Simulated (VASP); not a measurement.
Wanted: the native input for a VASP 6.6.1 run.

* Task: single point
* Functional: PBE
* Potentials or basis: VASP PAW PBE potentials, release 64 (Ba_sv, Ti_sv, O_h)
* Cutoff: 1340 eV
* k mesh: 8 × 8 × 8
* Occupations: gaussian, width 0.05 eV
* Spin: no spin polarisation
* Dipole correction: no
* Further INCAR settings: ALGO = Normal; EDIFF = 1e-06; NBANDS = 28

The structure of BaTiO3 lies in POSCAR:

```
BaTiO3
1.0
    4.0742966746      0.0000000000      0.0000000000
    0.0000000000      4.0742966746      0.0000000000
    0.0000000000      0.0000000000      3.9113729389
Ba Ti O
1 1 3
Direct
    0.0000000000      0.0000000000      0.0000000000
    0.5000000000      0.5000000000      0.5000000000
    0.5000000000      0.5000000000      0.0000000000
    0.5000000000      0.0000000000      0.5000000000
    0.0000000000      0.5000000000      0.5000000000
```

This cell differs from its parent crystal: ratio of the length along z to the lengths across it x 0.96, volume and fractional coordinates fixed.

One way to write it, as run:

INCAR

```
PREC = Accurate
ENCUT = 1340
EDIFF = 1E-6
ISMEAR = 0
SIGMA = 0.05
LREAL = False
LASPH = True
NELM = 120
ALGO = Normal
ISIF = 2
LWAVE = False
LCHARG = False
GGA = PE
NBANDS = 28
GGA_COMPAT = False
```

KPOINTS

```
regular mesh
0
Gamma
  8 8 8
```

Potentials or basis: VASP PAW PBE potentials, release 64 (Ba_sv, Ti_sv, O_h).

Launch:

```sh
$ cat potpaw_PBE.64/Ba_sv/POTCAR potpaw_PBE.64/Ti_sv/POTCAR potpaw_PBE.64/O_h/POTCAR > POTCAR
$ mpirun -np 1 vasp_std > vasp.out
```

Results of the run:

The pressure is 2.0 GPa and the band gap on the k mesh is 1.64 eV (least direct gap 1.80 eV).

Caveat: the stress differs along the axes, from -1 to 7 GPa; spin-orbit coupling is left out, which moves the levels of the heavy elements.

Run time: 10 min on 1 thread of Intel(R) Xeon(R) Platinum 8259CL CPU @ 2.50GHz (Skylake/Cascade Lake), with other jobs on the host, peak memory 0.74 GiB.
